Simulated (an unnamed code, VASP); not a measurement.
## MnO: VASP beside the unnamed code

```
Mn O
1.0
     0.00000    2.24400    2.24400
     2.24400    0.00000    2.24400
     2.24400    2.24400    0.00000
Mn O
1 1
Direct
  0.00000 0.00000 0.00000
  0.50000 0.50000 0.50000
```

Change from the starting cell: volume scaled by 1.03, PAW files.

Alike in both runs: task electric field gradients; functional PBE; k mesh 16 × 16 × 16; occupations fermi-dirac, width 0.05 eV; collinear spin.

```csv
,VASP,unnamed code
version,VASP 6.6.1,unnamed code
potentials or method,"VASP PAW PBE potentials, release 64 (Mn_pv, O)","PAW with the unnamed code's default frozen-core files, scalar-relativistic"
plane-wave cutoff (eV),520,420
valence electrons in the cell,19,21
```

The unnamed code gave:

| Item | Value |
| --- | --- |
| pressure (GPa) | -3.3 |
| net moment per atom (μB) | 2.41 |
| size of the moment on the site where the two differ most (μB) | 4.11 |

Task: Which values does VASP return?

Result: Pressure (GPa): -3.1; net moment per atom (μB): 2.41; size of the moment on the site where the two differ most (μB): 4.38.

Site moments also hang on the region over which each program counts them. VASP's potentials hold 19 valence electrons a cell and the unnamed code's 21, so a difference there can come from the potentials and not from the codes.

Run times:

- unnamed code: 7.9 s of wall time on 1 thread of an Intel Xeon Platinum 8488C (Sapphire Rapids), started by `dft run input.yaml --threads 1 --pin off --max-ram 3072MiB --backend cpu --events-out ev --progress --plain --runs-dir out`.

Each run was timed once on a shared host, so it is rough. A time includes anything else that the run computed. The unnamed code was a development build.
